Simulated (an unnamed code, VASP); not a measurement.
# Ag in VASP and in the unnamed code

File INCAR:

```
SYSTEM = Ag
PREC = Accurate
ENCUT = 500
EDIFF = 1E-6
ISMEAR = -1
SIGMA = 0.1
LREAL = .FALSE.
LASPH = .TRUE.
NELM = 120
ALGO = Normal
ISIF = 2
LWAVE = .FALSE.
LCHARG = .TRUE.
GGA = RE
LELF = .TRUE.
LVHAR = .TRUE.
NBANDS = 18
GGA_COMPAT = .FALSE.
```

File KPOINTS:

```
Automatic mesh
0
G
  16 16 7
  0 0 0
```

POSCAR

```
Ag
1.0
   -2.0330098906      1.6703828685      1.4920575232
    1.6703828685     -2.0330098906      1.4920575232
    3.8674697417      3.8674697417     -2.1562095784
Ag
2
Direct
    0.9580074387      0.0419925613      0.0000000000
    0.7919925613      0.2080074387      0.5000000000
```

Input for the unnamed code:

```yaml
crystal:
  lattice:
    - [-2.0330098906, 1.6703828685, 1.4920575232]
    - [1.6703828685, -2.0330098906, 1.4920575232]
    - [3.8674697417, 3.8674697417, -2.1562095784]
  atoms:
    - { symbol: Ag, position: [0.9580074387, 0.0419925613, 0.0] }
    - { symbol: Ag, position: [0.7919925613, 0.2080074387, 0.5] }
hamiltonian:
  xc: revpbe
  pseudopotentials:
    kind: paw
    paw:
      Ag: "pseudopotentials/Ag.paw"
basis:
  ecutwfc: 420
  fft_grid_basis: typed
kpoints:
  mp_grid: { grid: [16, 16, 7], shift: [0, 0, 0] }
magnetization:
  spin_polarized: false
scf:
  occupations: { method: fermi_dirac, width: 0.1 }
  lower_state_search: "off"
output:
  stress: true
```

Alike in both runs: task single point; functional revPBE; k mesh 16 × 16 × 7; occupations fermi-dirac, width 0.1 eV; no spin polarisation.

|  | VASP | unnamed code |
| --- | --- | --- |
| version | VASP 6.6.1 | unnamed code |
| potentials or method | VASP PAW PBE potentials, release 64 (Ag) | plane waves (420 eV) with PAW, scalar-relativistic |
| plane-wave cutoff (eV) | 500 | 420 |
| valence electrons in the cell | 22 | 38 |

```tsv
	VASP	unnamed code	unnamed code less VASP
pressure (GPa)	-4.7	-4.7	-0.01
traceless stress, the component that is largest in VASP (GPa)	-0.38	-0.38	+0.001
```

VASP's potentials were made for PBE, not for revPBE. The functional is the same, so the differences come from potentials, cutoffs and numerics. VASP's potentials hold 22 valence electrons a cell and the unnamed code's 38, so a difference there can come from the potentials and not from the codes.

Cost of the runs:

|  | VASP | unnamed code |
| --- | --- | --- |
| wall time | not given | 3.4 s |
| run on | 1 core | 2 threads |
| processor | virtual AMD Turin | AMD EPYC 9R45 (Zen 5) |
| launch command | `mpirun -np 1 vasp_std > vasp.out` | not recorded |

Each run was timed once on a host shared with other jobs, which can slow it. A time includes anything else that the run computed. The unnamed code was a development build. These times show the scale of the cost.
